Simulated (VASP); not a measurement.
# GaP (GaP (110), 3 layers) in VASP: notebook, part 2 of 2

VASP 6.6.1.

### Step 3. Single point, LDA

INCAR

```
SYSTEM = GaP
ALGO = Normal ; DIPOL = 0.5 0.5 0.500
EDIFF = 1E-7 ; ENCUT = 520
GGA = CA ; IDIPOL = 3
ISIF = 2 ; ISMEAR = -1
LASPH = .TRUE. ; LCHARG = .FALSE.
LDIPOL = .TRUE. ; LREAL = .FALSE.
LWAVE = .FALSE. ; NBANDS = 36
NELM = 60 ; PREC = Accurate
SIGMA = 0.02
```

KPOINTS

```
k-points
0
G
  8 6 1
  0 0 0
```

POSCAR

```
GaP
1.0
    3.8120652633      0.0000000000      0.0000000000
    0.0000000000      5.3910743960      0.0000000000
    0.0000000000      0.0000000000     19.8121000000
Ga P
3 3
Direct
    0.2500000000      0.0885920196      0.4210578904
    0.7500000000      0.6676989205      0.5000005468
    0.2500000000      0.0885883568      0.5789414484
    0.7500000000      0.8722986125      0.3932592688
    0.2500000000      0.4105261279      0.4999996247
    0.7500000000      0.8722959627      0.6067412208
```

Potentials or basis: VASP PAW LDA potentials, release 64 (Ga_d, P).

Run with:

```bash
$ cat potpaw_LDA.64/Ga_d/POTCAR potpaw_LDA.64/P/POTCAR > POTCAR
$ mpirun -np 1 vasp_std > vasp.out
```

OUTCAR:

```text
SYSTEM = GaP
   EDIFF = 1E-7
   ENCUT = 520
   GGA = CA
   ISIF = 2
   ISMEAR = -1
   LASPH = .TRUE.
   LREAL = .FALSE.
   NELM = 60
   PREC = Accurate

 ion  position               nearest neighbor table
   1  0.250  0.089  0.421-   4 2.30   4 2.30   5 2.34
   2  0.750  0.668  0.500-   5 2.36   5 2.36   6 2.39   4 2.39
   3  0.250  0.089  0.579-   6 2.30   6 2.30   5 2.34
   4  0.750  0.872  0.393-   1 2.30   1 2.30   2 2.39
   5  0.250  0.411  0.500-   1 2.34   3 2.34   2 2.36   2 2.36
   6  0.750  0.872  0.607-   3 2.30   3 2.30   2 2.39

  LATTYP: Found a simple orthorhombic cell.
 ALAT       =     3.8120652633
 B/A-ratio  =     1.4142135624
 C/A-ratio  =     5.1972090275

  Lattice vectors:

 A1 = (   3.8120652633,   0.0000000000,   0.0000000000)
 A2 = (   0.0000000000,   5.3910743960,   0.0000000000)
 A3 = (   0.0000000000,   0.0000000000,  19.8121000000)

Analysis of symmetry for initial positions (statically):
=====================================================================
 Subroutine PRICEL returns:
 Original cell was already a primitive cell.

 Routine SETGRP: Setting up the symmetry group for a
 simple orthorhombic supercell.

 Subroutine GETGRP returns: Found  4 space group operations
 (whereof  2 operations were pure point group operations)
 out of a pool of  8 trial point group operations.

The static configuration has the point symmetry C_1h.
 The point group associated with its full space group is C_2v.

Analysis of symmetry for dynamics (positions and initial velocities):
=====================================================================
 Subroutine PRICEL returns:
 Original cell was already a primitive cell.

 Routine SETGRP: Setting up the symmetry group for a
 simple orthorhombic supercell.

 Subroutine GETGRP returns: Found  4 space group operations
 (whereof  2 operations were pure point group operations)
 out of a pool of  8 trial point group operations.

The dynamic configuration has the point symmetry C_1h.
 The point group associated with its full space group is C_2v.

 Subroutine INISYM returns: Found  4 space group operations
 (whereof  2 operations are pure point group operations),
 and found     1 'primitive' translations

----------------------------------------------------------------------------------------

                                     Primitive cell

  volume of cell :     407.1610

  direct lattice vectors                    reciprocal lattice vectors
     3.812065263  0.000000000  0.000000000     0.262324995  0.000000000  0.000000000
     0.000000000  5.391074396  0.000000000     0.000000000  0.185491783  0.000000000
     0.000000000  0.000000000 19.812100000     0.000000000  0.000000000  0.050474205

  length of vectors
     3.812065263  5.391074396 19.812100000     0.262324995  0.185491783  0.050474205

  position of ions in fractional coordinates (direct lattice)
     0.250000000  0.088592020  0.421057890
     0.750000000  0.667698921  0.500000547
     0.250000000  0.088588357  0.578941448
     0.750000000  0.872298613  0.393259269
     0.250000000  0.410526128  0.499999625
     0.750000000  0.872295963  0.606741221

  ion indices of the primitive-cell ions
   primitive index   ion index
                 1           1
                 2           2
[... 51 lines left out ...]
  0.375000  0.500000  0.000000      2.000000
  0.500000  0.500000  0.000000      1.000000
   k-points           NKPTS =     20   k-points in BZ     NKDIM =     20   number of bands    NBANDS=     36
   number of dos      NEDOS =    301   number of ions     NIONS =      6
   total plane-waves  NPLWV = 168000
   dimension x,y,z NGX =    28 NGY =   40 NGZ =  150
   dimension x,y,z NGXF=    56 NGYF=   80 NGZF=  300
   ions per type =               3   3
   NGX,Y,Z   is equivalent  to a cutoff of  12.21, 12.33, 12.59 a.u.
   NGXF,Y,Z  is equivalent  to a cutoff of  24.42, 24.67, 25.17 a.u.
 SYSTEM =  GaP
   PREC   = accura    normal or accurate (medium, high low for compatibility)
   ISTART =      0    job   : 0-new  1-cont  2-samecut
   ICHARG =      2    charge: 1-file 2-atom 10-const
   ISPIN  =      1    spin polarized calculation?
   LNONCOLLINEAR =      F non collinear calculations
   LSORBIT =      F    spin-orbit coupling
   LASPH  =      T    aspherical Exc in radial PAW
   ENCUT  =  520.0 eV  38.22 Ry    6.18 a.u.   7.09 10.02 36.84*2*pi/ulx,y,z
   NELM   =     60;   NELMIN=  2; NELMDL= -5     # of ELM steps
   EDIFF  = 0.1E-06   stopping-criterion for ELM
   LREAL  =      F    real-space projection
   EDIFFG = 0.1E-05   stopping-criterion for IOM
   NSW    =      0    number of steps for IOM
   IBRION =     -1    ionic relax: 0-MD 1-quasi-New 2-CG
   NFREE  =      0    steps in history (QN), initial steepest desc. (CG)
   ISIF   =      2    stress and relaxation
   ISYM   =      2    0-nonsym 1-usesym 2-fastsym
   POTIM  = 0.5000    time-step for ionic-motion
   TEBEG  =    0.0;   TEEND  =   0.0 temperature during run
   PSTRESS=    0.0 pullay stress
   NELECT =      54.0000    total number of electrons
   NUPDOWN=      -1.0000    fix difference up-down
   EMIN   =  10.00;   EMAX   =-10.00  energy-range for DOS
   EFERMI =   0.00;   METHOD = LEGACY
   ISMEAR =    -1;   SIGMA  =   0.02  broadening in eV -4-tet -1-fermi 0-gaus
   EFERMI_NEDOS =   21; number of points for ismear=-14 and -15
   IALGO  =     38    algorithm
   IMIX   =      4    mixing-type and parameters
     AMIX     =   0.40;   BMIX     =  1.00
     AMIX_MAG =   1.60;   BMIX_MAG =  1.00
  volume/ion in A,a.u.               =      67.86       457.94
  Fermi-wavevector in a.u.,A,eV,Ry     =   0.834867  1.577670  9.483303  0.697003
  Thomas-Fermi vector in A             =   1.948330
   LORBIT       =      0    0 simple, 1 ext, 2 COOP (PROOUT), +10 PAW based schemes
   GGA     = CA    functional components
   LHFCALC =     F    Hartree Fock is set to
   AEXX    =    0.0000 exact exchange contribution
   IVDW    =     0    specifies the selected vdW correction
   LEPSILON=     F    determine dielectric tensor
   LRPA    =     F    only Hartree local field effects (RPA)
 non-spin polarized calculation
  energy-cutoff  :      520.00
  volume of cell :      407.16
 maximum number of plane-waves:     11002
   NGX = 15   NGY = 21   NGZ = 73

 dipolmoment           0.000000      0.000000      0.000000 electrons x Angstroem

 number of electron      54.0000029 magnetization

 dipolmoment           0.000000      0.000000     -0.000002 electrons x Angstroem

 Free energy of the ion-electron system (eV)
  ---------------------------------------------------
  ext. energy  EPLUGINS =         0.00000000
  ---------------------------------------------------
  free energy    TOTEN  =       -28.65316176 eV

  energy without entropy =      -28.65311203  energy(sigma->0) =      -28.65313689

 E-fermi :  -2.4798     XC(G=0):  -3.7618

 val. band max:       -2.5869801471   @ k =   0.0000   0.0000   0.0000
 cond. band min:      -2.3726853370   @ k =   0.5000   0.0000   0.0000
 fundamental gap:      0.2142948101
 Fermi energy:        -2.4798318948

 k-point     1 :       0.0000    0.0000    0.0000
  band No.  band energies     occupation
      1     -17.4586      2.00000
      2     -17.4071      2.00000
      3     -17.4047      2.00000
      4     -17.3005      2.00000
      5     -17.2984      2.00000
      6     -17.2955      2.00000
[... 769 lines left out ...]
     35       2.9905      0.00000
     36       4.1738      0.00000

------------------------ aborting loop because EDIFF is reached ----------------------------------------

 vacuum level on the upper side and lower side of the slab       (xc-potential included)        -0.074        -0.074

  FORCE on cell =-STRESS in cart. coord.  units (eV):
  Direction    XX          YY          ZZ          XY          YZ          ZX
  --------------------------------------------------------------------------------------
  -------------------------------------------------------------------------------------
  Total       -2.5893177     -1.9374418      0.0288307      0.0000000      0.0000000      0.0000000
  in kB      -10.1889577     -7.6238279      0.1134488      0.0000000      0.0000000      0.0000000
  external PRESSURE =      -5.8997789 kB  Pullay stress =       0.0000000 kB

 VOLUME and BASIS-vectors are now :
 -----------------------------------------------------------------------------
  energy-cutoff  :      520.00
  volume of cell :      407.16
      direct lattice vectors                 reciprocal lattice vectors
     3.812065263  0.000000000  0.000000000     0.262324995  0.000000000  0.000000000
     0.000000000  5.391074396  0.000000000     0.000000000  0.185491783  0.000000000
     0.000000000  0.000000000 19.812100000     0.000000000  0.000000000  0.050474205

 POSITION                                       TOTAL-FORCE (eV/Angst)
 -----------------------------------------------------------------------------------
      0.95302      0.47761      8.34204        -0.000000     -0.005493     -0.003929
      2.85905      3.59961      9.90606        -0.000000      0.006748      0.000000
      0.95302      0.47759     11.47005        -0.000000     -0.005493      0.003929
      2.85905      4.70263      7.79129         0.000000      0.001897     -0.006306
      0.95302      2.21318      9.90604        -0.000000      0.000443      0.000000
      2.85905      4.70261     12.02082         0.000000      0.001897      0.006306
 -----------------------------------------------------------------------------------
    total drift:                                0.000000      0.001778      0.002438

  FREE ENERGIE OF THE ION-ELECTRON SYSTEM (eV)
  ---------------------------------------------------
  free  energy   TOTEN  =       -28.6531617563 eV

  energy  without entropy=      -28.6531120253  energy(sigma->0) =      -28.65313689

 vacuum level on the upper side and lower side of the slab         2.888         2.888
```

Wall time 8.5 min (1 thread of Intel Xeon 6975P-C, shared host); peak memory 0.47 GiB.

What came out:

```yaml
Free_energy: -28.6532 eV
Largest_force: 0.007 eV/Å
Band_gap_on_the_k_mesh: 0.21 eV, indirect (least direct gap 0.72 eV)
```

Forces in eV/Å, atoms in the order of the input:
```
Ga   0.000 -0.005 -0.004
Ga   0.000  0.007  0.000
Ga   0.000 -0.005  0.004
P    0.000  0.002 -0.006
P    0.000  0.000  0.000
P    0.000  0.002  0.006
```

Levels at points of the mesh, in eV from the valence-band top:
| k point | band 24 | band 25 | band 26 | band 27 | band 28 | band 29 | band 30 | band 31 |
| --- | --- | --- | --- | --- | --- | --- | --- | --- |
| (0.00, 0.00, 0.00) | -0.89 | -0.86 | -0.81 | 0.00 | 1.65 | 1.80 | 3.03 | 3.10 |
| (0.50, 0.00, 0.00) | -2.00 | -1.58 | -1.44 | -0.50 | 0.21 | 2.00 | 3.19 | 3.21 |
| (0.00, 0.50, 0.00) | -1.16 | -1.02 | -0.84 | -0.24 | 1.04 | 2.28 | 2.82 | 3.55 |
| (0.50, 0.50, 0.00) | -2.48 | -2.10 | -0.62 | -0.45 | 1.00 | 3.02 | 3.19 | 3.56 |

### Step 4. Single point, LDA

INCAR

```
PREC = Accurate
ENCUT = 520
EDIFF = 1E-6
ISMEAR = -1
SIGMA = 0.02
LREAL = False
LASPH = True
NELM = 60
ALGO = Normal
ISIF = 2
LWAVE = False
LCHARG = False
LDIPOL = True
IDIPOL = 3
DIPOL = 0.5 0.5 0.500
GGA = CA
NBANDS = 36
```

KPOINTS

```
regular mesh
0
Gamma
  8 6 1
```

POSCAR is that of step 3.

Run with:

```bash
$ cat potpaw_LDA.64/Ga_d/POTCAR potpaw_LDA.64/P/POTCAR > POTCAR
$ mpirun -np 1 vasp_std > vasp.out
```

Wall time 6.4 min (1 thread of Intel Xeon Platinum 8488C (Sapphire Rapids), shared host); peak memory 0.46 GiB.

Results (log left out):

```
Free energy            : -28.6532 eV
Largest force          : 0.007 eV/Å
Band gap on the k mesh : 0.21 eV, indirect (least direct gap 0.72 eV)
```

Forces on the atoms (eV/Å):
```
Ga   0.000 -0.005 -0.004
Ga   0.000  0.007  0.000
Ga   0.000 -0.005  0.004
P    0.000  0.002 -0.006
P    0.000  0.000  0.000
P    0.000  0.002  0.006
```

Levels at points of the mesh, in eV from the valence-band top:
| k point | band 23 | band 24 | band 25 | band 26 | band 27 | band 28 | band 29 | band 30 | band 31 | band 32 |
| --- | --- | --- | --- | --- | --- | --- | --- | --- | --- | --- |
| (0.00, 0.00, 0.00) | -2.15 | -0.89 | -0.86 | -0.81 | 0.00 | 1.65 | 1.80 | 3.03 | 3.10 | 3.90 |
| (0.50, 0.00, 0.00) | -2.11 | -2.00 | -1.58 | -1.44 | -0.50 | 0.21 | 2.00 | 3.19 | 3.21 | 3.58 |
| (0.00, 0.50, 0.00) | -1.34 | -1.16 | -1.02 | -0.84 | -0.24 | 1.04 | 2.28 | 2.82 | 3.55 | 3.67 |
| (0.50, 0.50, 0.00) | -2.66 | -2.48 | -2.10 | -0.62 | -0.45 | 1.00 | 3.02 | 3.19 | 3.56 | 3.83 |

### Step 5. Single point, LDA

INCAR

```
PREC = Accurate
ENCUT = 520
EDIFF = 1E-6
ISMEAR = -1
SIGMA = 0.02
LREAL = False
LASPH = True
NELM = 80
ALGO = Normal
ISIF = 2
LWAVE = False
LCHARG = False
NBANDS = 36
```

KPOINTS is that of step 4.

POSCAR is that of step 4.

Potentials or basis: VASP PAW LDA potentials, release 64 (Ga_d, P).

Run with:

```bash
$ cat potpaw_LDA.64/Ga_d/POTCAR potpaw_LDA.64/P/POTCAR > POTCAR
$ mpirun -np 1 vasp_std > vasp.out
```

OUTCAR:

```text
PREC = Accurate
   ENCUT = 520
   EDIFF = 1E-6
   ISMEAR = -1
   LREAL = False
   LASPH = True
   NELM = 80
   ISIF = 2

 ion  position               nearest neighbor table
   1  0.250  0.089  0.421-   4 2.30   4 2.30   5 2.34
   2  0.750  0.668  0.500-   5 2.36   5 2.36   6 2.39   4 2.39
   3  0.250  0.089  0.579-   6 2.30   6 2.30   5 2.34
   4  0.750  0.872  0.393-   1 2.30   1 2.30   2 2.39
   5  0.250  0.411  0.500-   1 2.34   3 2.34   2 2.36   2 2.36
   6  0.750  0.872  0.607-   3 2.30   3 2.30   2 2.39

  LATTYP: Found a simple orthorhombic cell.
 ALAT       =     3.8120652633
 B/A-ratio  =     1.4142135624
 C/A-ratio  =     5.1972090275

  Lattice vectors:

 A1 = (   3.8120652633,   0.0000000000,   0.0000000000)
 A2 = (   0.0000000000,   5.3910743960,   0.0000000000)
 A3 = (   0.0000000000,   0.0000000000,  19.8121000000)

Analysis of symmetry for initial positions (statically):
=====================================================================
 Subroutine PRICEL returns:
 Original cell was already a primitive cell.

 Routine SETGRP: Setting up the symmetry group for a
 simple orthorhombic supercell.

 Subroutine GETGRP returns: Found  4 space group operations
 (whereof  2 operations were pure point group operations)
 out of a pool of  8 trial point group operations.

The static configuration has the point symmetry C_1h.
 The point group associated with its full space group is C_2v.

Analysis of symmetry for dynamics (positions and initial velocities):
=====================================================================
 Subroutine PRICEL returns:
 Original cell was already a primitive cell.

 Routine SETGRP: Setting up the symmetry group for a
 simple orthorhombic supercell.

 Subroutine GETGRP returns: Found  4 space group operations
 (whereof  2 operations were pure point group operations)
 out of a pool of  8 trial point group operations.

[... 123 lines left out ...]
     AMIX     =   0.40;   BMIX     =  1.00
     AMIX_MAG =   1.60;   BMIX_MAG =  1.00
  volume/ion in A,a.u.               =      67.86       457.94
  Fermi-wavevector in a.u.,A,eV,Ry     =   0.834867  1.577670  9.483303  0.697003
  Thomas-Fermi vector in A             =   1.948330
   LORBIT       =      0    0 simple, 1 ext, 2 COOP (PROOUT), +10 PAW based schemes
   GGA     = CA    functional components
   LHFCALC =     F    Hartree Fock is set to
   AEXX    =    0.0000 exact exchange contribution
   IVDW    =     0    specifies the selected vdW correction
   LEPSILON=     F    determine dielectric tensor
   LRPA    =     F    only Hartree local field effects (RPA)
 non-spin polarized calculation
  energy-cutoff  :      520.00
  volume of cell :      407.16
 maximum number of plane-waves:     11002
   NGX = 15   NGY = 21   NGZ = 73

 number of electron      54.0000029 magnetization

 Free energy of the ion-electron system (eV)
  ---------------------------------------------------
  ext. energy  EPLUGINS =         0.00000000
  ---------------------------------------------------
  free energy    TOTEN  =       -28.65316168 eV

  energy without entropy =      -28.65311195  energy(sigma->0) =      -28.65313682

 E-fermi :  -2.4798     XC(G=0):  -3.7621

 val. band max:       -2.5869777779   @ k =   0.0000   0.0000   0.0000
 cond. band min:      -2.3726826586   @ k =   0.5000   0.0000   0.0000
 fundamental gap:      0.2142951194
 Fermi energy:        -2.4798293706

 k-point     1 :       0.0000    0.0000    0.0000
  band No.  band energies     occupation
      1     -17.4586      2.00000
      2     -17.4071      2.00000
      3     -17.4047      2.00000
      4     -17.3005      2.00000
      5     -17.2984      2.00000
      6     -17.2955      2.00000
[... 769 lines left out ...]
     35       2.9905      0.00000
     36       4.1739      0.00000

------------------------ aborting loop because EDIFF is reached ----------------------------------------

  FORCE on cell =-STRESS in cart. coord.  units (eV):
  Direction    XX          YY          ZZ          XY          YZ          ZX
  --------------------------------------------------------------------------------------
  -------------------------------------------------------------------------------------
  Total       -2.5881957     -1.9363786      0.0298977      0.0000000      0.0000000      0.0000000
  in kB      -10.1845425     -7.6196441      0.1176474      0.0000000      0.0000000      0.0000000
  external PRESSURE =      -5.8955131 kB  Pullay stress =       0.0000000 kB

 VOLUME and BASIS-vectors are now :
 -----------------------------------------------------------------------------
  energy-cutoff  :      520.00
  volume of cell :      407.16
      direct lattice vectors                 reciprocal lattice vectors
     3.812065263  0.000000000  0.000000000     0.262324995  0.000000000  0.000000000
     0.000000000  5.391074396  0.000000000     0.000000000  0.185491783  0.000000000
     0.000000000  0.000000000 19.812100000     0.000000000  0.000000000  0.050474205

 POSITION                                       TOTAL-FORCE (eV/Angst)
 -----------------------------------------------------------------------------------
      0.95302      0.47761      8.34204        -0.000000     -0.005483     -0.003928
      2.85905      3.59961      9.90606         0.000000      0.006756      0.000000
      0.95302      0.47759     11.47005        -0.000000     -0.005483      0.003928
      2.85905      4.70263      7.79129         0.000000      0.001889     -0.006307
      0.95302      2.21318      9.90604         0.000000      0.000433      0.000000
      2.85905      4.70261     12.02082         0.000000      0.001889      0.006307
 -----------------------------------------------------------------------------------
    total drift:                                0.000000      0.001831      0.002484

  FREE ENERGIE OF THE ION-ELECTRON SYSTEM (eV)
  ---------------------------------------------------
  free  energy   TOTEN  =       -28.6531616833 eV

  energy  without entropy=      -28.6531119526  energy(sigma->0) =      -28.65313682
```

stdout:

```text
POSCAR found type information on POSCAR GaP
 POSCAR found :  2 types and       6 ions
 scaLAPACK will be used
 LDA part: xc-table for (Slater(with rela. corr.)+CA(PZ))
 , standard interpolation
 POSCAR, INCAR and KPOINTS ok, starting setup
 FFT: planning ... GRIDC
 FFT: planning ... GRID_SOFT
 FFT: planning ... GRID
 WAVECAR not read
 entering main loop
```

Wall time 6.1 min (1 thread of Intel Xeon Platinum 8488C (Sapphire Rapids), shared host); peak memory 0.46 GiB.

Results:

| Item | Value |
| --- | --- |
| Free energy | -28.6532 eV |
| Largest force | 0.007 eV/Å |
| Band gap on the k mesh | 0.21 eV, indirect (least direct gap 0.72 eV) |

Forces in eV/Å, atoms in the order of the input:
```
Ga   0.000 -0.005 -0.004
Ga   0.000  0.007  0.000
Ga   0.000 -0.005  0.004
P    0.000  0.002 -0.006
P    0.000  0.000  0.000
P    0.000  0.002  0.006
```
